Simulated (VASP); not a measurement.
# Co (Fm-3m) in VASP: single point with HSE06

Aim: the single point of Co with HSE06.

All numbers are computed with VASP 6.6.1; they aren't measurements. Logs are shortened: lines on timing, memory, paths and dates and some standing lists are left out, and cuts for length are marked.

### Step 1. The cell of the first run

It takes space group Fm-3m (No. 225, cubic). The conventional cell has a = 3.427 Å, b = 3.427 Å, c = 3.427 Å, α = 90.00°, β = 90.00°, γ = 90.00°. Co (site symmetry m-3m) has 12 Co at 2.42 Å within 3.2 Å.

This isn't the form of Co at room conditions, which is hcp.

### Step 2. Single point, HSE06

POSCAR reads:

```
Co
1.0
    0.0000000000      1.7134224700      1.7134224700
    1.7134224700      0.0000000000      1.7134224700
    1.7134224700      1.7134224700      0.0000000000
Co
1
Direct
    0.0000000000      0.0000000000      0.0000000000
```

INCAR.step1 reads:

```
SYSTEM = Co
PREC = Accurate
ENCUT = 510
EDIFF = 1E-5
ISMEAR = -1
SIGMA = 0.1
LREAL = .False.
LASPH = .True.
NELM = 120
ALGO = Normal
ISIF = 2
LWAVE = .True.
LCHARG = .False.
NBANDS = 14
GGA = PE
GGA_COMPAT = .False.
```

INCAR.step2 reads:

```
SYSTEM = Co
PREC = Accurate
ENCUT = 510
EDIFF = 1E-6
ISMEAR = -1
SIGMA = 0.1
LREAL = .False.
LASPH = .True.
NELM = 120
ALGO = Normal
ISIF = 2
LWAVE = .False.
LCHARG = .False.
GGA = PE
LHFCALC = .True.
HFSCREEN = 0.2079
PRECFOCK = Normal
NBANDS = 14
ISTART = 1
GGA_COMPAT = .False.
```

KPOINTS reads:

```
Automatic mesh
0
Gamma
  6 6 6
  0 0 0
```

Potentials or basis: VASP PAW PBE potentials, release 64 (Co_sv).

The run is started by

```sh
cat potpaw_PBE.64/Co_sv/POTCAR > POTCAR
cp INCAR.step1 INCAR
mpirun -np 1 vasp_std > vasp.out
cp INCAR.step2 INCAR
mpirun -np 1 vasp_std > vasp.out
```

OUTCAR:

```text
SYSTEM = Co
   PREC = Accurate
   ENCUT = 510
   EDIFF = 1E-6
   ISMEAR = -1
   LREAL = .False.
   LASPH = .True.
   NELM = 120
   ISIF = 2
   GGA = PE
   LHFCALC = .True.
   HFSCREEN = 0.2079
   PRECFOCK = Normal
   ISTART = 1

 ion  position               nearest neighbor table
   1  0.000  0.000  0.000-

  LATTYP: Found a face centered cubic cell.
 ALAT       =     3.4268449400

  Lattice vectors:

 A1 = (   0.0000000000,   1.7134224700,   1.7134224700)
 A2 = (   1.7134224700,   0.0000000000,   1.7134224700)
 A3 = (   1.7134224700,   1.7134224700,   0.0000000000)

Analysis of symmetry for initial positions (statically):
=====================================================================
 Subroutine PRICEL returns:
 Original cell was already a primitive cell.

 Routine SETGRP: Setting up the symmetry group for a
 face centered cubic supercell.

 Subroutine GETGRP returns: Found 48 space group operations
 (whereof 48 operations were pure point group operations)
 out of a pool of 48 trial point group operations.

The static configuration has the point symmetry O_h .

Analysis of symmetry for dynamics (positions and initial velocities):
=====================================================================
 Subroutine PRICEL returns:
 Original cell was already a primitive cell.

 Routine SETGRP: Setting up the symmetry group for a
 face centered cubic supercell.

 Subroutine GETGRP returns: Found 48 space group operations
 (whereof 48 operations were pure point group operations)
 out of a pool of 48 trial point group operations.

The dynamic configuration has the point symmetry O_h .

 Subroutine INISYM returns: Found 48 space group operations
 (whereof 48 operations are pure point group operations),
 and found     1 'primitive' translations

----------------------------------------------------------------------------------------

                                     Primitive cell

  volume of cell :      10.0606

  direct lattice vectors                    reciprocal lattice vectors
     0.000000000  1.713422470  1.713422470    -0.291813612  0.291813612  0.291813612
     1.713422470  0.000000000  1.713422470     0.291813612 -0.291813612  0.291813612
     1.713422470  1.713422470  0.000000000     0.291813612  0.291813612 -0.291813612

  length of vectors
     2.423145295  2.423145295  2.423145295     0.505436002  0.505436002  0.505436002

  position of ions in fractional coordinates (direct lattice)
     0.000000000  0.000000000  0.000000000

  ion indices of the primitive-cell ions
   primitive index   ion index
                 1           1

----------------------------------------------------------------------------------------

 KPOINTS: Automatic mesh

Automatic generation of k-mesh.
 Grid dimensions read from file:
 generate k-points for:    6    6    6

 Generating k-lattice:

  Cartesian coordinates                     Fractional coordinates (reciprocal lattice)
    -0.048635602  0.048635602  0.048635602     0.166666667  0.000000000  0.000000000
     0.048635602 -0.048635602  0.048635602     0.000000000  0.166666667  0.000000000
     0.048635602  0.048635602 -0.048635602     0.000000000  0.000000000  0.166666667

  Length of vectors
     0.084239334  0.084239334  0.084239334

  Shift w.r.t. Gamma in fractional coordinates (k-lattice)
     0.000000000  0.000000000  0.000000000

 Subroutine IBZKPT returns following result:
 ===========================================

 Found     16 irreducible k-points:

 Following reciprocal coordinates:
            Coordinates               Weight
  0.000000  0.000000  0.000000      1.000000
  0.166667  0.000000  0.000000      8.000000
  0.333333  0.000000  0.000000      8.000000
  0.500000  0.000000  0.000000      4.000000
  0.166667  0.166667  0.000000      6.000000
  0.333333  0.166667  0.000000     24.000000
[... 8 lines left out ...]
 -0.333333  0.333333  0.166667     24.000000
 -0.333333  0.500000  0.166667     12.000000
   k-points           NKPTS =     16   k-points in BZ     NKDIM =    216   number of bands    NBANDS=     14
   number of dos      NEDOS =    301   number of ions     NIONS =      1
   total plane-waves  NPLWV =   5832
   dimension x,y,z NGX =    18 NGY =   18 NGZ =   18
   dimension x,y,z NGXF=    36 NGYF=   36 NGZF=   36
   ions per type =               1
   NGX,Y,Z   is equivalent  to a cutoff of  12.35, 12.35, 12.35 a.u.
   NGXF,Y,Z  is equivalent  to a cutoff of  24.70, 24.70, 24.70 a.u.
 SYSTEM =  Co
   PREC   = accura    normal or accurate (medium, high low for compatibility)
   ISTART =      1    job   : 0-new  1-cont  2-samecut
   ICHARG =      0    charge: 1-file 2-atom 10-const
   ISPIN  =      1    spin polarized calculation?
   LNONCOLLINEAR =      F non collinear calculations
   LSORBIT =      F    spin-orbit coupling
   LASPH  =      T    aspherical Exc in radial PAW
   ENCUT  =  510.0 eV  37.48 Ry    6.12 a.u.   4.46  4.46  4.46*2*pi/ulx,y,z
   NELM   =    120;   NELMIN=  2; NELMDL=  0     # of ELM steps
   EDIFF  = 0.1E-05   stopping-criterion for ELM
   LREAL  =      F    real-space projection
   EDIFFG = 0.1E-04   stopping-criterion for IOM
   NSW    =      0    number of steps for IOM
   IBRION =     -1    ionic relax: 0-MD 1-quasi-New 2-CG
   NFREE  =      0    steps in history (QN), initial steepest desc. (CG)
   ISIF   =      2    stress and relaxation
   ISYM   =      3    0-nonsym 1-usesym 2-fastsym
   POTIM  = 0.5000    time-step for ionic-motion
   TEBEG  =    0.0;   TEEND  =   0.0 temperature during run
   PSTRESS=    0.0 pullay stress
   NELECT =      17.0000    total number of electrons
   NUPDOWN=      -1.0000    fix difference up-down
   EMIN   =  10.00;   EMAX   =-10.00  energy-range for DOS
   EFERMI =   0.00;   METHOD = LEGACY
   ISMEAR =    -1;   SIGMA  =   0.10  broadening in eV -4-tet -1-fermi 0-gaus
   EFERMI_NEDOS =   21; number of points for ismear=-14 and -15
   IALGO  =     38    algorithm
   IMIX   =      1    mixing-type and parameters
     AMIX     =   0.40;   BMIX     =  1.00
     AMIX_MAG =   1.60;   BMIX_MAG =  1.00
  volume/ion in A,a.u.               =      10.06        67.89
  Fermi-wavevector in a.u.,A,eV,Ry     =   1.949919  3.684814 51.731882  3.802186
  Thomas-Fermi vector in A             =   2.977572
   LORBIT       =      0    0 simple, 1 ext, 2 COOP (PROOUT), +10 PAW based schemes
   GGA     = PE    functional components
   LHFCALC =     T    Hartree Fock is set to
   PRECFOCK=normal    Normal, Fast or Accurate (Low or Medium for compatibility)
   ENCUT4O =  -1.0   cutoff for four orbital integrals eV
   NKREDX  =     1    reduce k-point grid by
   NKREDY  =     1    reduce k-point grid by
   NKREDZ  =     1    reduce k-point grid by
   AEXX    =    0.2500 exact exchange contribution
   HFSCREEN=    0.2079 screening length (either q_TF or 0.3 A-1)
   HFSCREENC=   0.2079 screening length for correlation (either q_TF or 0.3 A-1)
   ENCUTFOCK=  -1.0 apply spherical cutoff to Coloumb kernel
   IVDW    =     0    specifies the selected vdW correction
   LEPSILON=     F    determine dielectric tensor
   LRPA    =     F    only Hartree local field effects (RPA)
 non-spin polarized calculation
  energy-cutoff  :      510.00
  volume of cell :       10.06
 maximum number of plane-waves:       274
 NGX is ok and might be reduce to    18
  NGX = 14; NGY = 14; NGZ = 14

 number of electron      16.9999975 magnetization

 Free energy of the ion-electron system (eV)
  ---------------------------------------------------
  ext. energy  EPLUGINS =         0.00000000
  ---------------------------------------------------
  free energy    TOTEN  =        -8.09472267 eV

  energy without entropy =       -8.03140562  energy(sigma->0) =       -8.06306415

 E-fermi :  12.5652     XC(G=0): -11.6356

 val. band max:       12.5590103429   @ k =  -0.1667   0.1667   0.0000
 cond. band min:      12.6605106138   @ k =   0.5000   0.0000   0.0000
 fundamental gap:      0.1015002710
 Fermi energy:        12.5651728838

 k-point     1 :       0.0000    0.0000    0.0000
  band No.  band energies     occupation
      1     -88.1237      2.00000
      2     -49.4568      2.00000
      3     -49.4568      2.00000
      4     -49.4568      2.00000
      5       2.4368      2.00000
      6      10.2550      2.00000
      7      10.2550      2.00000
      8      10.2550      2.00000
      9      10.7296      2.00000
     10      10.7296      2.00000
     11      37.5925      0.00000
     12      43.1258      0.00000
     13      43.1258      0.00000
     14      43.1258      0.00000

 k-point     2 :       0.1667    0.0000    0.0000
  band No.  band energies     occupation
      1     -88.1014      2.00000
      2     -49.5876      2.00000
      3     -49.4760      2.00000
      4     -49.4760      2.00000
      5       3.6988      2.00000
      6       9.9236      2.00000
      7      10.2814      2.00000
      8      10.2814      2.00000
      9      11.0117      2.00000
     10      11.0117      2.00000
     11      34.3113      0.00000
     12      38.8670      0.00000
     13      42.2708      0.00000
     14      42.2708      0.00000

 k-point     3 :       0.3333    0.0000    0.0000
  band No.  band energies     occupation
      1     -88.0565      2.00000
      2     -49.8428      2.00000
      3     -49.5120      2.00000
      4     -49.5120      2.00000
      5       6.2522      2.00000
      6       9.7480      2.00000
      7       9.7480      2.00000
      8      10.3253      2.00000
      9      12.3385      1.81215
     10      12.3385      1.81211
     11      26.2780      0.00000
     12      37.1867      0.00000
     13      41.3918      0.00000
     14      41.3918      0.00000
[... 188 lines left out ...]
 k-point    15 :      -0.3333    0.3333    0.1667
  band No.  band energies     occupation
      1     -88.0121      2.00000
      2     -49.8560      2.00000
      3     -49.7292      2.00000
      4     -49.6039      2.00000
      5       7.7709      2.00000
      6       8.6520      2.00000
      7       9.7331      2.00000
      8      10.5983      2.00000
      9      13.4909      0.00019
     10      19.5974      0.00000
     11      22.0602      0.00000
     12      28.8321      0.00000
     13      30.1765      0.00000
     14      42.9553      0.00000

 k-point    16 :      -0.3333    0.5000    0.1667
  band No.  band energies     occupation
      1     -88.0048      2.00000
      2     -49.8704      2.00000
      3     -49.7203      2.00000
      4     -49.6506      2.00000
      5       6.9825      2.00000
      6       8.3474      2.00000
      7      10.7539      2.00000
      8      11.0490      2.00000
      9      13.9759      0.00000
     10      20.1708      0.00000
     11      24.9332      0.00000
     12      25.7480      0.00000
     13      27.6681      0.00000
     14      41.5060      0.00000

------------------------ aborting loop because EDIFF is reached ----------------------------------------

  FORCE on cell =-STRESS in cart. coord.  units (eV):
  Direction    XX          YY          ZZ          XY          YZ          ZX
  --------------------------------------------------------------------------------------
  -------------------------------------------------------------------------------------
  Total       -0.2726260     -0.2726260     -0.2726260      0.0000000     -0.0000000     -0.0000000
  in kB      -43.4164657    -43.4164657    -43.4164657      0.0000000     -0.0000000     -0.0000000
  external PRESSURE =     -43.4164657 kB  Pullay stress =       0.0000000 kB

 VOLUME and BASIS-vectors are now :
 -----------------------------------------------------------------------------
  energy-cutoff  :      510.00
  volume of cell :       10.06
      direct lattice vectors                 reciprocal lattice vectors
     0.000000000  1.713422470  1.713422470    -0.291813612  0.291813612  0.291813612
     1.713422470  0.000000000  1.713422470     0.291813612 -0.291813612  0.291813612
     1.713422470  1.713422470  0.000000000     0.291813612  0.291813612 -0.291813612

 POSITION                                       TOTAL-FORCE (eV/Angst)
 -----------------------------------------------------------------------------------
      0.00000      0.00000      0.00000        -0.000000     -0.000000      0.000000
 -----------------------------------------------------------------------------------
    total drift:                               -0.000001     -0.000001      0.000001

  FREE ENERGIE OF THE ION-ELECTRON SYSTEM (eV)
  ---------------------------------------------------
  free  energy   TOTEN  =        -8.0947226750 eV

  energy  without entropy=       -8.0314056235  energy(sigma->0) =       -8.06306415
```

Run time: 9.5 min. Hardware: 1 thread of Intel Xeon Platinum 8259CL at 2.50GHz (Skylake/Cascade Lake), shared host; peak memory 0.21 GiB.

What came out:

- Free energy: -8.0947 eV
- Pressure: -4.3 GPa
- Band gap on the k mesh: zero (an odd number of electrons rules out a gap without spin polarisation)

Caveat: the k points lie up to 0.53 Å⁻¹ apart, too coarse for converged energies and pressures of a metal; the PAW data sets were made with another functional, which shifts forces and pressure a little; the run has no spin polarisation.

The gap in the log of VASP goes by the Fermi energy; the results here count the filled bands.